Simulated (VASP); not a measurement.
Wanted: the native input for a VASP 6.6.1 run.

* Task: single point
* Functional: PBE
* Dispersion: D3(BJ)
* Potentials or basis: VASP PAW PBE potentials, release 64 (Ti_sv, O)
* Cutoff: 520 eV
* k mesh: 9 × 9 × 1
* Occupations: gaussian, width 0.02 eV
* Spin: no spin polarisation
* Dipole correction: yes
* Further INCAR settings: ALGO = Normal; EDIFF = 1e-06; NBANDS = 19; NELMDL = -8

The structure of TiO2 lies in POSCAR:

```
TiO2
1.0
    3.0760000000      0.0000000000      0.0000000000
   -1.5380000000      2.6638941420      0.0000000000
    0.0000000000      0.0000000000     32.0000000000
Ti O
1 2
Direct
    0.0000000000      0.0000000000      0.5000000000
    0.3333333333      0.6666666667      0.5283125000
    0.6666666667      0.3333333333      0.4716875000
```

The input as run:

INCAR

```
  PREC = Accurate
  ENCUT = 520
  EDIFF = 1E-6
  ISMEAR = 0
  SIGMA = 0.02
  LREAL = F
  LASPH = T
  NELM = 120
  ALGO = Normal
  ISIF = 2
  LWAVE = F
  LCHARG = F
  LDIPOL = T
  IDIPOL = 3
  DIPOL = 0.5 0.5 0.500
  GGA = PE
  IVDW = 12
  NBANDS = 19
  GGA_COMPAT = F
  NELMDL = -8
```

KPOINTS

```
regular mesh
0
Gamma
  9 9 1
```

Potentials or basis: VASP PAW PBE potentials, release 64 (Ti_sv, O).

Command:

```console
$ cat potpaw_PBE.64/Ti_sv/POTCAR potpaw_PBE.64/O/POTCAR > POTCAR
$ mpirun -np 1 vasp_std > vasp.out
```

It gave:

The largest force is 0.451 eV/Å. The band gap on the k mesh is 2.50 eV (least direct gap 2.76 eV) and the dispersion energy per atom is -0.127 eV.

Wall time 2.5 min on 1 thread of Intel(R) Xeon(R) Processor (Emerald Rapids), on a shared host, peak memory 0.36 GiB.
